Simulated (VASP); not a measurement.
Write the native input for VASP 6.6.1 that does the following.

```yaml
Task: single point
Functional: PBEsol
Potentials_or_basis: VASP PAW PBE potentials, release 64 (Zr_sv)
Cutoff: 500 eV
k_mesh: 14 × 14 × 14
Occupations: gaussian, width 0.1 eV
Spin: no spin polarisation
Dipole_correction: no
Further_INCAR_settings: ALGO = Normal; EDIFF = 1e-06; NBANDS = 12
```

The structure of Zr lies in POSCAR:

```
Zr
1.0
   -1.8330956000      1.8059456000      1.8330956000
    1.8330956000     -1.8059456000      1.8330956000
    1.8330956000      1.8059456000     -1.8330956000
Zr
1
Direct
    0.0000000000      0.0000000000      0.0000000000
```

This cell differs from its parent crystal: strained.

These files were run (other wordings do the same):

INCAR

```
ALGO = Normal ; EDIFF = 1E-6
ENCUT = 500 ; GGA = PS
GGA_COMPAT = False ; ISIF = 2
ISMEAR = 0 ; LASPH = True
LCHARG = True ; LELF = True
LREAL = False ; LVHAR = True
LWAVE = False ; NBANDS = 12
NELM = 120 ; PREC = Accurate
SIGMA = 0.1
```

KPOINTS

```
k-points
0
Gamma
  14 14 14
```

Potentials or basis: VASP PAW PBE potentials, release 64 (Zr_sv).

Run with:

```sh
$ cat potpaw_PBE.64/Zr_sv/POTCAR > POTCAR
$ mpirun -np 1 vasp_std > vasp.out
```

It gave:

```json
{
 "Pressure": "-8.4 GPa",
 "Band gap on the k mesh": "zero (bands 6 and 7 overlap by 1.65 eV)"
}
```

Caveat: the cell differs from its parent crystal (strained); the cell stands under tension; the PAW data sets were made with another functional, which shifts forces and pressure a little.

Wall time 68 s on 1 thread of Intel Xeon 8259CL (shared host), peak memory 0.19 GiB.
